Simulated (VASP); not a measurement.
# Zn in VASP: relaxation of the atoms with PBE

Aim: the relaxation of the atoms of Zn with PBE.

Program: VASP 6.6.1. These are calculated values, not measurements. Logs are shortened: lines on timing, memory, paths and dates and some standing lists are left out, and cuts for length are marked.

## (1) The cell of the first run

The cell holds a slab with vacuum, 6 atoms: a = 2.665 Å, b = 2.665 Å, c = 30.367 Å, α = 90.00°, β = 90.00°, γ = 120.00°.

## (2) Relaxation of the atoms, PBE

File INCAR:

```
ALGO     = Fast           # electronic algorithm
DIPOL    = 0.5 0.5 0.500
EDIFF    = 1E-6           # SCF threshold, eV
EDIFFG   = -0.04          # ionic threshold
ENCUT    = 520            # plane-wave cutoff, eV
GGA      = PE             # functional
IBRION   = 2              # ionic algorithm
IDIPOL   = 3            
ISIF     = 2              # what is computed and relaxed
ISMEAR   = 0              # smearing method
LASPH    = T              # aspherical terms in the spheres
LCHARG   = F              # write CHGCAR
LDIPOL   = T            
LREAL    = F              # projectors in reciprocal space
LWAVE    = F              # write WAVECAR
NELM     = 60             # most SCF steps
NSW      = 60             # ionic steps
PREC     = Accurate       # precision mode
SIGMA    = 0.1            # smearing width, eV
```

File KPOINTS:

```
k-points
0
Gamma
  12 12 1
```

File POSCAR:

```
Zn
1.0
    2.6647980500      0.0000000000      0.0000000000
   -1.3323990300      2.3077828100      0.0000000000
    0.0000000000      0.0000000000     30.3667502245
Zn
6
Selective dynamics
Direct
    0.6666666700      0.3333333300      0.2963767915  F F F
    0.3333333300      0.6666666700      0.3778260809  F F F
    0.6666666700      0.3333333300      0.4592753603  F F F
    0.3333333300      0.6666666700      0.5407246397  T T T
    0.6666666700      0.3333333300      0.6221739191  T T T
    0.3333333300      0.6666666700      0.7036232085  T T T
```

Potentials or basis: VASP PAW PBE potentials, release 64 (Zn).

Run with:

```
cat potpaw_PBE.64/Zn/POTCAR > POTCAR
mpirun -np 1 vasp_std > vasp.out
```

OUTCAR:

```text
EDIFF = 1E-6
   EDIFFG = -0.04
   ENCUT = 520
   GGA = PE
   IBRION = 2
   ISIF = 2
   ISMEAR = 0
   LASPH = T
   LREAL = F
   NELM = 60
   NSW = 60
   PREC = Accurate

 ion  position               nearest neighbor table
   1  0.667  0.333  0.296-   2 2.91   2 2.91   2 2.91
   2  0.333  0.667  0.378-   3 2.91   3 2.91   3 2.91   1 2.91   1 2.91   1 2.91
   3  0.667  0.333  0.459-   2 2.91   4 2.91   2 2.91   4 2.91   2 2.91   4 2.91
   4  0.333  0.667  0.541-   5 2.91   3 2.91   5 2.91   3 2.91   5 2.91   3 2.91
   5  0.667  0.333  0.622-   4 2.91   4 2.91   4 2.91   6 2.91   6 2.91   6 2.91
   6  0.333  0.667  0.704-   5 2.91   5 2.91   5 2.91

  LATTYP: Found a hexagonal cell.
 ALAT       =     2.6647980500
 C/A-ratio  =    11.3955165287

  Lattice vectors:

 A1 = (   2.6647980500,   0.0000000000,   0.0000000000)
 A2 = (  -1.3323990300,   2.3077828100,   0.0000000000)
 A3 = (   0.0000000000,   0.0000000000,  30.3667502245)

Analysis of symmetry for initial positions (statically):
=====================================================================
 Subroutine PRICEL returns:
 Original cell was already a primitive cell.

 Routine SETGRP: Setting up the symmetry group for a
 hexagonal supercell.

 Subroutine GETGRP returns: Found 12 space group operations
 (whereof 12 operations were pure point group operations)
 out of a pool of 24 trial point group operations.

The static configuration has the point symmetry D_3d.

Analysis of symmetry for dynamics (positions and initial velocities):
=====================================================================
 Subroutine PRICEL returns:
 Original cell was already a primitive cell.

 Routine SETGRP: Setting up the symmetry group for a
 hexagonal supercell.

 Subroutine GETGRP returns: Found 12 space group operations
 (whereof 12 operations were pure point group operations)
 out of a pool of 24 trial point group operations.

The dynamic configuration has the point symmetry D_3d.

Analysis of constrained symmetry for selective dynamics:
=====================================================================
 Subroutine PRICEL returns:
 Original cell was already a primitive cell.

 Routine SETGRP: Setting up the symmetry group for a
 hexagonal supercell.

 Subroutine GETGRP returns: Found  6 space group operations
 (whereof  6 operations were pure point group operations)
 out of a pool of 24 trial point group operations.

The constrained configuration has the point symmetry C_3v.

 Subroutine INISYM returns: Found  6 space group operations
 (whereof  6 operations are pure point group operations),
 and found     1 'primitive' translations

----------------------------------------------------------------------------------------

                                     Primitive cell

  volume of cell :     186.7487

  direct lattice vectors                    reciprocal lattice vectors
     2.664798050  0.000000000  0.000000000     0.375262958  0.216658171  0.000000000
    -1.332399030  2.307782810  0.000000000     0.000000000  0.433316340  0.000000000
     0.000000000  0.000000000 30.366750224     0.000000000  0.000000000  0.032930755

  length of vectors
     2.664798050  2.664798055 30.366750224     0.433316340  0.433316340  0.032930755

  position of ions in fractional coordinates (direct lattice)
     0.666666670  0.333333330  0.296376792
     0.333333330  0.666666670  0.377826081
     0.666666670  0.333333330  0.459275360
     0.333333330  0.666666670  0.540724640
     0.666666670  0.333333330  0.622173919
     0.333333330  0.666666670  0.703623208

  ion indices of the primitive-cell ions
   primitive index   ion index
                 1           1
                 2           2
                 3           3
                 4           4
                 5           5
                 6           6

----------------------------------------------------------------------------------------

 KPOINTS: k-points

Automatic generation of k-mesh.
 Grid dimensions read from file:
 generate k-points for:   12   12    1

 Generating k-lattice:

  Cartesian coordinates                     Fractional coordinates (reciprocal lattice)
     0.031271913  0.018054848  0.000000000     0.083333333  0.000000000  0.000000000
     0.000000000  0.036109695  0.000000000     0.000000000  0.083333333  0.000000000
     0.000000000  0.000000000  0.032930755     0.000000000  0.000000000  1.000000000

  Length of vectors
     0.036109695  0.036109695  0.032930755

  Shift w.r.t. Gamma in fractional coordinates (k-lattice)
     0.000000000  0.000000000  0.000000000

 Subroutine IBZKPT returns following result:
 ===========================================

 Found     19 irreducible k-points:

 Following reciprocal coordinates:
            Coordinates               Weight
  0.000000  0.000000  0.000000      1.000000
  0.083333  0.000000  0.000000      6.000000
  0.166667  0.000000  0.000000      6.000000
  0.250000 -0.000000  0.000000      6.000000
  0.333333  0.000000  0.000000      6.000000
  0.416667 -0.000000  0.000000      6.000000
[... 11 lines left out ...]
  0.333333  0.250000  0.000000     12.000000
  0.333333  0.333333  0.000000      2.000000
   k-points           NKPTS =     19   k-points in BZ     NKDIM =     19   number of bands    NBANDS=     43
   number of dos      NEDOS =    301   number of ions     NIONS =      6
   total plane-waves  NPLWV =  96000
   dimension x,y,z NGX =    20 NGY =   20 NGZ =  240
   dimension x,y,z NGXF=    40 NGYF=   40 NGZF=  480
   ions per type =               6
   NGX,Y,Z   is equivalent  to a cutoff of  12.48, 12.48, 13.14 a.u.
   NGXF,Y,Z  is equivalent  to a cutoff of  24.95, 24.95, 26.28 a.u.
 SYSTEM =  unknown system
   PREC   = accura    normal or accurate (medium, high low for compatibility)
   ISTART =      0    job   : 0-new  1-cont  2-samecut
   ICHARG =      2    charge: 1-file 2-atom 10-const
   ISPIN  =      1    spin polarized calculation?
   LNONCOLLINEAR =      F non collinear calculations
   LSORBIT =      F    spin-orbit coupling
   LASPH  =      T    aspherical Exc in radial PAW
   ENCUT  =  520.0 eV  38.22 Ry    6.18 a.u.   4.95  4.95 56.46*2*pi/ulx,y,z
   NELM   =     60;   NELMIN=  2; NELMDL= -5     # of ELM steps
   EDIFF  = 0.1E-05   stopping-criterion for ELM
   LREAL  =      F    real-space projection
   EDIFFG = -.4E-01   stopping-criterion for IOM
   NSW    =     60    number of steps for IOM
   IBRION =      2    ionic relax: 0-MD 1-quasi-New 2-CG
   NFREE  =      1    steps in history (QN), initial steepest desc. (CG)
   ISIF   =      2    stress and relaxation
   ISYM   =      2    0-nonsym 1-usesym 2-fastsym
   POTIM  = 0.5000    time-step for ionic-motion
   TEBEG  =    0.0;   TEEND  =   0.0 temperature during run
   PSTRESS=    0.0 pullay stress
   NELECT =      72.0000    total number of electrons
   NUPDOWN=      -1.0000    fix difference up-down
   EMIN   =  10.00;   EMAX   =-10.00  energy-range for DOS
   EFERMI =   0.00;   METHOD = LEGACY
   ISMEAR =     0;   SIGMA  =   0.10  broadening in eV -4-tet -1-fermi 0-gaus
   EFERMI_NEDOS =   21; number of points for ismear=-14 and -15
   IALGO  =     68    algorithm
   IMIX   =      4    mixing-type and parameters
     AMIX     =   0.40;   BMIX     =  1.00
     AMIX_MAG =   1.60;   BMIX_MAG =  1.00
  volume/ion in A,a.u.               =      31.12       210.04
  Fermi-wavevector in a.u.,A,eV,Ry     =   1.191516  2.251638 19.316326  1.419710
  Thomas-Fermi vector in A             =   2.327576
   LORBIT       =      0    0 simple, 1 ext, 2 COOP (PROOUT), +10 PAW based schemes
   GGA     = PE    functional components
   LHFCALC =     F    Hartree Fock is set to
   AEXX    =    0.0000 exact exchange contribution
   IVDW    =     0    specifies the selected vdW correction
   LEPSILON=     F    determine dielectric tensor
   LRPA    =     F    only Hartree local field effects (RPA)
 conjugate gradient relaxation of ions
 non-spin polarized calculation
 RMM-DIIS sequential band-by-band and
 Gauss-broadening in eV      SIGMA  =   0.10
  energy-cutoff  :      520.00
  volume of cell :      186.75
 maximum number of plane-waves:      5095
 NGX is ok and might be reduce to    20

--------------------------------------- Ionic step        1  -------------------------------------------

 number of electron      72.0000001 magnetization

 Free energy of the ion-electron system (eV)
  ---------------------------------------------------
  ext. energy  EPLUGINS =         0.00000000
  ---------------------------------------------------
  free energy    TOTEN  =        -6.40364078 eV

  energy without entropy =       -6.39721043  energy(sigma->0) =       -6.40042560

------------------------ aborting loop because EDIFF is reached ----------------------------------------

  FORCE on cell =-STRESS in cart. coord.  units (eV):
  Direction    XX          YY          ZZ          XY          YZ          ZX
  --------------------------------------------------------------------------------------
  -------------------------------------------------------------------------------------
  Total       -1.4984799     -1.4984799      0.6388457      0.0000000      0.0000000      0.0000000
  in kB      -12.8559437    -12.8559437      5.4808641      0.0000000      0.0000000      0.0000000
  external PRESSURE =      -6.7436745 kB  Pullay stress =       0.0000000 kB
[... 61 lines left out ...]
  FREE ENERGIE OF THE ION-ELECTRON SYSTEM (eV)
  ---------------------------------------------------
  free  energy   TOTEN  =        -6.4038345227 eV

  energy  without entropy=       -6.3973970419  energy(sigma->0) =       -6.40061578

 dipolmoment           0.000000      0.000000      0.000002 electrons x Angstroem

--------------------------------------- Ionic step        3  -------------------------------------------

 number of electron      72.0000000 magnetization

 dipolmoment           0.000000      0.000000     -0.000031 electrons x Angstroem

 Free energy of the ion-electron system (eV)
  ---------------------------------------------------
  ext. energy  EPLUGINS =         0.00000000
  ---------------------------------------------------
  free energy    TOTEN  =        -6.40427809 eV

  energy without entropy =       -6.39781546  energy(sigma->0) =       -6.40104678

 E-fermi :  -0.4657     XC(G=0):  -6.1871

 val. band max:       -0.4752492737   @ k =   0.3333   0.3333   0.0000
 cond. band min:      -0.4585328154   @ k =   0.1667   0.1667   0.0000
 fundamental gap:      0.0167164583
 Fermi energy:        -0.4657097526

 k-point     1 :       0.0000    0.0000    0.0000
  band No.  band energies     occupation
      1     -10.8686      2.00000
      2     -10.4143      2.00000
      3      -9.7938      2.00000
      4      -9.3399      2.00000
      5      -9.1425      2.00000
      6      -9.1306      2.00000
[... 863 lines left out ...]
     42       1.9883      0.00000
     43       2.9722      0.00000

------------------------ aborting loop because EDIFF is reached ----------------------------------------

 vacuum level on the upper side and lower side of the slab       (xc-potential included)        -0.005        -0.005

  FORCE on cell =-STRESS in cart. coord.  units (eV):
  Direction    XX          YY          ZZ          XY          YZ          ZX
  --------------------------------------------------------------------------------------
  -------------------------------------------------------------------------------------
  Total       -1.5175046     -1.5175046      0.5844981      0.0000000      0.0000000     -0.0000000
  in kB      -13.0191623    -13.0191623      5.0145985      0.0000000      0.0000000     -0.0000000
  external PRESSURE =      -7.0079087 kB  Pullay stress =       0.0000000 kB
[... 21 lines left out ...]
  FREE ENERGIE OF THE ION-ELECTRON SYSTEM (eV)
  ---------------------------------------------------
  free  energy   TOTEN  =        -6.4042780930 eV

  energy  without entropy=       -6.3978154598  energy(sigma->0) =       -6.40104678

 reached required accuracy - stopping structural energy minimisation

 vacuum level on the upper side and lower side of the slab         3.545         3.546
```

Run time: 8.5 min. Hardware: 1 thread of Oxide Virtual Turin-like, shared host; peak memory 0.32 GiB.

What came out:

```
Free energy               : -6.4043 eV
Energy gained by relaxing : 0.1 meV/atom
Ionic steps               : 3
Band gap on the k mesh    : zero (bands 36 and 37 overlap by 3.56 eV)
```

Step by step:
| step | energy change (eV) | largest force on free atoms (eV/Å) | pressure (GPa) |
| --- | --- | --- | --- |
| 1 | 0.0000 | 0.0622 | -0.67 |
| 2 | -0.0002 | 0.0534 | -0.68 |
| 3 | -0.0006 | 0.0383 | -0.70 |

Final structure:
```
Zn
1.0
     2.66480    0.00000    0.00000
    -1.33240    2.30778    0.00000
     0.00000    0.00000   30.36675
Zn
6
Direct
  0.66667 0.33333 0.29638
  0.33333 0.66667 0.37783
  0.66667 0.33333 0.45928
  0.33333 0.66667 0.54071
  0.66667 0.33333 0.62205
  0.33333 0.66667 0.70402
```

Levels at points of the mesh, in eV from the Fermi level:
```csv
k point,band 32,band 33,band 34,band 35,band 36,band 37,band 38,band 39,band 40,band 41
"(0.00, 0.00, 0.00)",-7.08,-7.07,-7.07,-6.02,-4.36,-2.89,-0.69,1.42,3.12,3.75
"(0.50, 0.00, 0.00)",-2.46,-2.24,-2.10,-1.63,-1.53,0.24,0.36,1.03,1.36,1.99
```
